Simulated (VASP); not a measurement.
Br, 1 atom in the cell. It takes space group P6/mmm (No. 191, hexagonal). The conventional cell has a = 2.854 Å, b = 2.854 Å, c = 2.683 Å, α = 90.00°, β = 90.00°, γ = 120.00°. Within 3.5 Å of Br (site symmetry 6/mmm) lie 8 Br at 2.68 to 2.85 Å. 

```yaml
Program: VASP 6.6.1
Task: relaxation of cell and atoms
Functional: PBE
Potentials_or_basis: VASP PAW PBE potentials, release 64 (Br)
Cutoff: 500 eV
k_mesh: 15 × 15 × 14
Occupations: fermi-dirac, width 0.1 eV
Spin: no spin polarisation
Target_pressure: 25 GPa
Dipole_correction: no
Further_INCAR_settings: ALGO = Normal; EDIFF = 1e-07; IBRION = 2; EDIFFG = -0.005; NSW = 60; ISIF = 3
```

Potentials or basis: VASP PAW PBE potentials, release 64 (Br).

Run with:

```console
$ cat potpaw_PBE.64/Br/POTCAR > POTCAR
$ mpirun -np 1 vasp_std > vasp.out
```

Hardware: 1 thread of Intel Xeon 8481C, with other jobs on the host.

**Question.** How long does it take, and how much memory?

**Answer.** It took 88 s on 1 thread of Intel Xeon 8481C, on a shared host, peak memory 0.16 GiB. Counts: scf iterations 79, k points 216, ion steps 12.
